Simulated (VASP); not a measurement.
# NaPt2BrO2 (Pmm2) in VASP: single point with PBE

Aim: the single point of NaPt2BrO2 with PBE.

All numbers are computed with VASP 6.6.1; they aren't measurements. Logs are shortened: lines on timing, memory, paths and dates and some standing lists are left out, and cuts for length are marked.

## Step 1: The cell of the first run

It takes space group Pmm2 (No. 25, orthorhombic). Conventional cell: a = 3.269 Å, b = 4.412 Å, c = 7.198 Å, α = 90.00°, β = 90.00°, γ = 90.00°. Na (site symmetry mm2) has 2 O at 2.52 Å and 4 Br at 2.87 Å and 4 Pt at 3.24 Å and 2 Na at 3.27 Å within 3.3 Å. Pt (site symmetry mm2) has 4 O at 2.20 to 2.22 Å within 2.9 Å. Within 2.9 Å of Pt (site symmetry mm2) lie 4 O at 2.16 to 2.22 Å and 1 Br at 2.55 Å. Within 3.4 Å of Br (site symmetry mm2) lie 1 Pt at 2.55 Å and 4 Na at 2.87 Å and 2 Br at 3.27 Å. O (site symmetry mm2) has 4 Pt at 2.20 to 2.22 Å and 2 Na at 2.52 Å within 2.9 Å. Within 2.9 Å of O (site symmetry mm2) lie 4 Pt at 2.16 to 2.22 Å.

## Step 2: Single point, PBE

File INCAR:

```
SYSTEM = NaPt2BrO2
PREC     = Accurate       ! precision mode
ENCUT    = 600            ! plane-wave cutoff, eV
EDIFF    = 1E-6           ! SCF threshold, eV
ISMEAR   = 0              ! smearing method
SIGMA    = 0.15           ! smearing width, eV
LREAL    = .FALSE.        ! projectors in reciprocal space
LASPH    = .TRUE.         ! aspherical terms in the spheres
NELM     = 120            ! most SCF steps
ALGO     = Normal         ! electronic algorithm
ISIF     = 2              ! what is computed and relaxed
LWAVE    = .FALSE.        ! write WAVECAR
LCHARG   = .FALSE.        ! write CHGCAR
GGA      = PE             ! functional
NBANDS   = 32             ! bands
GGA_COMPAT= .FALSE.
```

File KPOINTS:

```
Automatic mesh
0
G
  4 3 2
  0 0 0
```

File POSCAR:

```
NaPt2BrO2
1.0
    3.2685260284      0.0000000000      0.0000000000
    0.0000000000      4.4119470438      0.0000000000
    0.0000000000      0.0000000000      7.1980442092
Na Pt Br O
1 2 1 2
Direct
    0.5000000000      0.5000000000      0.3828940278
    0.5000000000      0.5000000000      0.9118320532
    0.0000000000      0.0000000000      0.1437994768
    0.0000000000      0.0000000000      0.4981661495
    0.0000000000      0.5000000000      0.1156529116
    0.5000000000      0.0000000000      0.9476564111
```

Potentials or basis: VASP PAW PBE potentials, release 64 (Na_pv, Pt, Br, O).

On the command line:

```
$ cat potpaw_PBE.64/Na_pv/POTCAR potpaw_PBE.64/Pt/POTCAR potpaw_PBE.64/Br/POTCAR potpaw_PBE.64/O/POTCAR > POTCAR
$ mpirun -np 1 vasp_std > vasp.out
```

OUTCAR:

```text
SYSTEM = NaPt2BrO2
   PREC = Accurate
   ENCUT = 600
   EDIFF = 1E-6
   ISMEAR = 0
   LREAL = .FALSE.
   LASPH = .TRUE.
   NELM = 120
   ISIF = 2
   GGA = PE

 ion  position               nearest neighbor table
   1  0.500  0.500  0.383-
   2  0.500  0.500  0.912-   5 2.20   5 2.20   6 2.22   6 2.22   3 3.21   3 3.21   3 3.21   3 3.21

   3  0.000  0.000  0.144-   6 2.16   6 2.16   5 2.22   5 2.22   4 2.55   2 3.21   2 3.21   2 3.21
                             2 3.21
   4  0.000  0.000  0.498-   3 2.55
   5  0.000  0.500  0.116-   2 2.20   2 2.20   3 2.22   3 2.22
   6  0.500  0.000  0.948-   3 2.16   3 2.16   2 2.22   2 2.22

  LATTYP: Found a simple orthorhombic cell.
 ALAT       =     3.2685260284
 B/A-ratio  =     1.3498277222
 C/A-ratio  =     2.2022294290

  Lattice vectors:

 A1 = (   3.2685260284,   0.0000000000,   0.0000000000)
 A2 = (   0.0000000000,   4.4119470438,   0.0000000000)
 A3 = (   0.0000000000,   0.0000000000,   7.1980442092)

Analysis of symmetry for initial positions (statically):
=====================================================================
 Subroutine PRICEL returns:
 Original cell was already a primitive cell.

 Routine SETGRP: Setting up the symmetry group for a
 simple orthorhombic supercell.

 Subroutine GETGRP returns: Found  4 space group operations
 (whereof  4 operations were pure point group operations)
 out of a pool of  8 trial point group operations.

The static configuration has the point symmetry C_2v.

Analysis of symmetry for dynamics (positions and initial velocities):
=====================================================================
 Subroutine PRICEL returns:
 Original cell was already a primitive cell.

 Routine SETGRP: Setting up the symmetry group for a
 simple orthorhombic supercell.

 Subroutine GETGRP returns: Found  4 space group operations
 (whereof  4 operations were pure point group operations)
 out of a pool of  8 trial point group operations.

The dynamic configuration has the point symmetry C_2v.

 Subroutine INISYM returns: Found  4 space group operations
 (whereof  4 operations are pure point group operations),
 and found     1 'primitive' translations

----------------------------------------------------------------------------------------

                                     Primitive cell

  volume of cell :     103.7999

  direct lattice vectors                    reciprocal lattice vectors
     3.268526028  0.000000000  0.000000000     0.305948306  0.000000000  0.000000000
     0.000000000  4.411947044  0.000000000     0.000000000  0.226657299  0.000000000
     0.000000000  0.000000000  7.198044209     0.000000000  0.000000000  0.138926627

  length of vectors
     3.268526028  4.411947044  7.198044209     0.305948306  0.226657299  0.138926627

  position of ions in fractional coordinates (direct lattice)
     0.500000000  0.500000000  0.382894028
     0.500000000  0.500000000  0.911832053
     0.000000000  0.000000000  0.143799477
     0.000000000  0.000000000  0.498166150
     0.000000000  0.500000000  0.115652912
     0.500000000  0.000000000  0.947656411

  ion indices of the primitive-cell ions
   primitive index   ion index
                 1           1
                 2           2
                 3           3
                 4           4
                 5           5
                 6           6

----------------------------------------------------------------------------------------

 KPOINTS: Automatic mesh

Automatic generation of k-mesh.
 Grid dimensions read from file:
 generate k-points for:    4    3    2

 Generating k-lattice:

  Cartesian coordinates                     Fractional coordinates (reciprocal lattice)
     0.076487076  0.000000000  0.000000000     0.250000000  0.000000000  0.000000000
     0.000000000  0.075552433  0.000000000     0.000000000  0.333333333  0.000000000
     0.000000000  0.000000000  0.069463313     0.000000000  0.000000000  0.500000000

  Length of vectors
     0.076487076  0.075552433  0.069463313

  Shift w.r.t. Gamma in fractional coordinates (k-lattice)
     0.000000000  0.000000000  0.000000000

 Subroutine IBZKPT returns following result:
 ===========================================

 Found     12 irreducible k-points:

 Following reciprocal coordinates:
            Coordinates               Weight
  0.000000  0.000000  0.000000      1.000000
  0.250000  0.000000  0.000000      2.000000
  0.500000  0.000000  0.000000      1.000000
  0.000000  0.333333  0.000000      2.000000
  0.250000  0.333333  0.000000      4.000000
  0.500000  0.333333  0.000000      2.000000
  0.000000  0.000000  0.500000      1.000000
  0.250000  0.000000  0.500000      2.000000
  0.500000  0.000000  0.500000      1.000000
  0.000000  0.333333  0.500000      2.000000
  0.250000  0.333333  0.500000      4.000000
  0.500000  0.333333  0.500000      2.000000
   k-points           NKPTS =     12   k-points in BZ     NKDIM =     12   number of bands    NBANDS=     32
   number of dos      NEDOS =    301   number of ions     NIONS =      6
   total plane-waves  NPLWV =  60480
   dimension x,y,z NGX =    28 NGY =   36 NGZ =   60
   dimension x,y,z NGXF=    56 NGYF=   72 NGZF=  120
   ions per type =               1   2   1   2
   NGX,Y,Z   is equivalent  to a cutoff of  14.24, 13.57, 13.86 a.u.
   NGXF,Y,Z  is equivalent  to a cutoff of  28.48, 27.13, 27.72 a.u.
 SYSTEM =  NaPt2BrO2
   PREC   = accura    normal or accurate (medium, high low for compatibility)
   ISTART =      0    job   : 0-new  1-cont  2-samecut
   ICHARG =      2    charge: 1-file 2-atom 10-const
   ISPIN  =      1    spin polarized calculation?
   LNONCOLLINEAR =      F non collinear calculations
   LSORBIT =      F    spin-orbit coupling
   LASPH  =      T    aspherical Exc in radial PAW
   ENCUT  =  600.0 eV  44.10 Ry    6.64 a.u.   6.53  8.81 14.38*2*pi/ulx,y,z
   NELM   =    120;   NELMIN=  2; NELMDL= -5     # of ELM steps
   EDIFF  = 0.1E-05   stopping-criterion for ELM
   LREAL  =      F    real-space projection
   EDIFFG = 0.1E-04   stopping-criterion for IOM
   NSW    =      0    number of steps for IOM
   IBRION =     -1    ionic relax: 0-MD 1-quasi-New 2-CG
   NFREE  =      0    steps in history (QN), initial steepest desc. (CG)
   ISIF   =      2    stress and relaxation
   ISYM   =      2    0-nonsym 1-usesym 2-fastsym
   POTIM  = 0.5000    time-step for ionic-motion
   TEBEG  =    0.0;   TEEND  =   0.0 temperature during run
   PSTRESS=    0.0 pullay stress
   NELECT =      46.0000    total number of electrons
   NUPDOWN=      -1.0000    fix difference up-down
   EMIN   =  10.00;   EMAX   =-10.00  energy-range for DOS
   EFERMI =   0.00;   METHOD = LEGACY
   ISMEAR =     0;   SIGMA  =   0.15  broadening in eV -4-tet -1-fermi 0-gaus
   EFERMI_NEDOS =   21; number of points for ismear=-14 and -15
   IALGO  =     38    algorithm
   IMIX   =      4    mixing-type and parameters
     AMIX     =   0.40;   BMIX     =  1.00
     AMIX_MAG =   1.60;   BMIX_MAG =  1.00
  volume/ion in A,a.u.               =      17.30       116.75
  Fermi-wavevector in a.u.,A,eV,Ry     =   1.248136  2.358635 21.195742  1.557843
  Thomas-Fermi vector in A             =   2.382236
   LORBIT       =      0    0 simple, 1 ext, 2 COOP (PROOUT), +10 PAW based schemes
   GGA     = PE    functional components
   LHFCALC =     F    Hartree Fock is set to
   AEXX    =    0.0000 exact exchange contribution
   IVDW    =     0    specifies the selected vdW correction
   LEPSILON=     F    determine dielectric tensor
   LRPA    =     F    only Hartree local field effects (RPA)
 non-spin polarized calculation
 Gauss-broadening in eV      SIGMA  =   0.15
  energy-cutoff  :      600.00
  volume of cell :      103.80
 maximum number of plane-waves:      3486
 NGX is ok and might be reduce to    28
   NGX = 13   NGY = 17   NGZ = 29

 number of electron      45.9999998 magnetization

 Free energy of the ion-electron system (eV)
  ---------------------------------------------------
  ext. energy  EPLUGINS =         0.00000000
  ---------------------------------------------------
  free energy    TOTEN  =       -25.49243676 eV

  energy without entropy =      -25.44401712  energy(sigma->0) =      -25.46822694

 E-fermi :   4.3361     XC(G=0): -10.0833

 val. band max:        4.3118191012   @ k =   0.0000   0.0000   0.5000
 cond. band min:       4.3948391837   @ k =   0.2500   0.0000   0.0000
 fundamental gap:      0.0830200824
 Fermi energy:         4.3361270767

 k-point     1 :       0.0000    0.0000    0.0000
  band No.  band energies     occupation
      1     -19.4100      2.00000
      2     -19.4043      2.00000
      3     -19.3903      2.00000
      4     -15.1621      2.00000
      5     -14.5538      2.00000
      6     -11.4839      2.00000
[... 24 lines left out ...]
     31      12.0470      0.00000
     32      13.2744      0.00000

 k-point     2 :       0.2500    0.0000    0.0000
  band No.  band energies     occupation
      1     -19.4343      2.00000
      2     -19.4041      2.00000
      3     -19.3945      2.00000
      4     -14.9991      2.00000
      5     -14.5687      2.00000
      6     -11.1907      2.00000
[... 24 lines left out ...]
     31      13.0081      0.00000
     32      13.1236      0.00000

 k-point     3 :       0.5000    0.0000    0.0000
  band No.  band energies     occupation
      1     -19.4771      2.00000
      2     -19.3983      2.00000
      3     -19.3854      2.00000
      4     -14.7387      2.00000
      5     -14.6826      2.00000
      6     -10.8554      2.00000
[... 24 lines left out ...]
     31      11.8074      0.00000
     32      12.6250      0.00000

 k-point     4 :       0.0000    0.3333    0.0000
  band No.  band energies     occupation
      1     -19.4201      2.00000
      2     -19.4026      2.00000
      3     -19.3899      2.00000
      4     -14.8737      2.00000
      5     -14.5531      2.00000
      6     -11.4166      2.00000
[... 24 lines left out ...]
     31      12.1457      0.00000
     32      13.8475      0.00000

 k-point     5 :       0.2500    0.3333    0.0000
  band No.  band energies     occupation
      1     -19.4323      2.00000
      2     -19.4113      2.00000
      3     -19.3935      2.00000
      4     -14.7491      2.00000
      5     -14.5215      2.00000
      6     -11.1476      2.00000
[... 24 lines left out ...]
     31      12.3400      0.00000
     32      12.9542      0.00000

 k-point     6 :       0.5000    0.3333    0.0000
  band No.  band energies     occupation
      1     -19.4734      2.00000
      2     -19.4026      2.00000
      3     -19.3851      2.00000
      4     -14.5755      2.00000
      5     -14.5402      2.00000
      6     -10.8412      2.00000
[... 24 lines left out ...]
     31      12.3600      0.00000
     32      12.5664      0.00000

 k-point     7 :       0.0000    0.0000    0.5000
  band No.  band energies     occupation
      1     -19.4100      2.00000
      2     -19.4044      2.00000
      3     -19.3903      2.00000
      4     -15.1590      2.00000
      5     -14.5545      2.00000
      6     -11.4916      2.00000
[... 24 lines left out ...]
     31      12.3853      0.00000
     32      12.7890      0.00000

 k-point     8 :       0.2500    0.0000    0.5000
  band No.  band energies     occupation
      1     -19.4343      2.00000
      2     -19.4041      2.00000
      3     -19.3947      2.00000
      4     -14.9975      2.00000
      5     -14.5693      2.00000
      6     -11.1931      2.00000
[... 24 lines left out ...]
     31      12.7339      0.00000
     32      13.1085      0.00000

 k-point     9 :       0.5000    0.0000    0.5000
  band No.  band energies     occupation
      1     -19.4771      2.00000
      2     -19.3983      2.00000
      3     -19.3855      2.00000
      4     -14.7386      2.00000
      5     -14.6826      2.00000
      6     -10.8526      2.00000
[... 24 lines left out ...]
     31      11.4824      0.00000
     32      12.2230      0.00000

 k-point    10 :       0.0000    0.3333    0.5000
  band No.  band energies     occupation
      1     -19.4201      2.00000
      2     -19.4028      2.00000
      3     -19.3899      2.00000
      4     -14.8715      2.00000
      5     -14.5527      2.00000
      6     -11.4238      2.00000
[... 24 lines left out ...]
     31      12.1857      0.00000
     32      12.2626      0.00000

 k-point    11 :       0.2500    0.3333    0.5000
  band No.  band energies     occupation
      1     -19.4323      2.00000
      2     -19.4113      2.00000
      3     -19.3936      2.00000
      4     -14.7480      2.00000
      5     -14.5214      2.00000
      6     -11.1497      2.00000
[... 24 lines left out ...]
     31      12.4090      0.00000
     32      12.8253      0.00000

 k-point    12 :       0.5000    0.3333    0.5000
  band No.  band energies     occupation
      1     -19.4734      2.00000
      2     -19.4026      2.00000
      3     -19.3852      2.00000
      4     -14.5755      2.00000
      5     -14.5402      2.00000
      6     -10.8382      2.00000
[... 24 lines left out ...]
     31      12.3148      0.00000
     32      13.2867      0.00000

------------------------ aborting loop because EDIFF is reached ----------------------------------------

  FORCE on cell =-STRESS in cart. coord.  units (eV):
  Direction    XX          YY          ZZ          XY          YZ          ZX
  --------------------------------------------------------------------------------------
  -------------------------------------------------------------------------------------
  Total        0.2682198     -0.1802444      0.0618701      0.0000000      0.0000000      0.0000000
  in kB        4.1400417     -2.7821179      0.9549814      0.0000000      0.0000000      0.0000000
  external PRESSURE =       0.7709684 kB  Pullay stress =       0.0000000 kB

 VOLUME and BASIS-vectors are now :
 -----------------------------------------------------------------------------
  energy-cutoff  :      600.00
  volume of cell :      103.80
      direct lattice vectors                 reciprocal lattice vectors
     3.268526028  0.000000000  0.000000000     0.305948306  0.000000000  0.000000000
     0.000000000  4.411947044  0.000000000     0.000000000  0.226657299  0.000000000
     0.000000000  0.000000000  7.198044209     0.000000000  0.000000000  0.138926627

 POSITION                                       TOTAL-FORCE (eV/Angst)
 -----------------------------------------------------------------------------------
      1.63426      2.20597      2.75609         0.000000      0.000000     -0.017071
      1.63426      2.20597      6.56341         0.000000      0.000000      0.003349
      0.00000      0.00000      1.03507         0.000000      0.000000      0.067305
      0.00000      0.00000      3.58582         0.000000      0.000000      0.009688
      0.00000      2.20597      0.83247         0.000000      0.000000      0.025586
      1.63426      0.00000      6.82127         0.000000      0.000000     -0.088856
 -----------------------------------------------------------------------------------
    total drift:                                0.000000      0.000000     -0.000563

  FREE ENERGIE OF THE ION-ELECTRON SYSTEM (eV)
  ---------------------------------------------------
  free  energy   TOTEN  =       -25.4924367570 eV

  energy  without entropy=      -25.4440171237  energy(sigma->0) =      -25.46822694
```

Wall time 74 s (1 thread of Intel Xeon 8259CL, shared host); peak memory 0.26 GiB.

Results:

- Free energy: -25.4924 eV
- Pressure: 0.1 GPa
- Largest force: 0.089 eV/Å
- Band gap on the k mesh: zero (band 23 reaches 4.62 eV, above the bottom of band 24 at 3.59 eV)

Forces on the atoms (eV/Å):
```
Na   0.000  0.000 -0.017
Pt   0.000  0.000  0.003
Pt   0.000  0.000  0.067
Br   0.000  0.000  0.010
O    0.000  0.000  0.026
O    0.000  0.000 -0.089
```

Levels at points of the mesh, in eV from the Fermi level:
| k point | band 21 | band 22 | band 23 | band 24 | band 25 | band 26 |
| --- | --- | --- | --- | --- | --- | --- |
| (0.00, 0.00, 0.00) | -1.41 | -1.17 | -1.07 | -0.25 | 0.12 | 0.34 |
| (0.50, 0.00, 0.00) | -1.43 | -1.19 | -1.17 | -0.67 | -0.45 | 3.43 |
| (0.00, 0.00, 0.50) | -1.41 | -1.15 | -0.84 | -0.02 | 0.38 | 0.79 |
| (0.50, 0.00, 0.50) | -1.39 | -1.18 | -1.14 | -0.75 | -0.66 | 3.19 |

Caveat: the k points lie up to 0.48 Å⁻¹ apart; spin-orbit coupling is left out, which moves the levels of the heavy elements.
